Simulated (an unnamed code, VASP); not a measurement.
**Si6C: VASP beside the unnamed code**

```xyz
7
Lattice="4.1775 0.0000 0.0000 -2.0888 3.6178 0.0000 0.0000 0.0000 7.6345" Properties=species:S:1:pos:R:3 pbc="T T T"
Si    0.0000    2.4119    5.0220
Si    2.0888    1.2059    5.0220
Si    2.0888    1.2059    2.6125
Si    0.0000    2.4119    2.6125
Si    0.0000    2.4119    0.0000
Si    2.0888    1.2059    0.0000
C     0.0000    0.0000    3.8173
```

Alike in both runs: functional PBE; k mesh 4 × 4 × 3; occupations gaussian, width 0.2 eV; no spin polarisation.

The unnamed code relaxed the structure, and its values are those at the end. VASP's run is a single point on that final structure, the one shown.

|  | VASP | unnamed code |
| --- | --- | --- |
| version | VASP 6.6.1 | unnamed code |
| potentials or method | VASP PAW PBE potentials, release 64 (Si, C) | scalar-relativistic, plane waves, PAW |
| plane-wave cutoff (eV) | 600 | 420 |
| valence electrons in the cell | 28 | 28 |

|  | VASP | unnamed code | unnamed code less VASP |
| --- | --- | --- | --- |
| gap on the k mesh at the Fermi level (eV) | none | none | - |
| pressure (GPa) | -0.2 | -0.1 | +0.06 |
| rms of the force components (eV/Å) | 0.007 | 0.007 | +0.0003 |

A gap of «none» marks a metal or a gap that the smearing closes.

The k mesh is coarse, so the values compare programs but aren't converged.

Time and hardware:

- unnamed code: 8.3 s of wall time on 1 thread of an Intel Xeon 6975P-C (Granite Rapids), started by `dft run input.yaml --threads 1 --pin off --max-ram 2560MiB --backend cpu --events-out ev --progress --plain --runs-dir out`.

Each time is that of a single run on a host shared with other jobs, which can slow it. The unnamed code's time covers its whole relaxation, of 8 steps. The unnamed code was a development build.
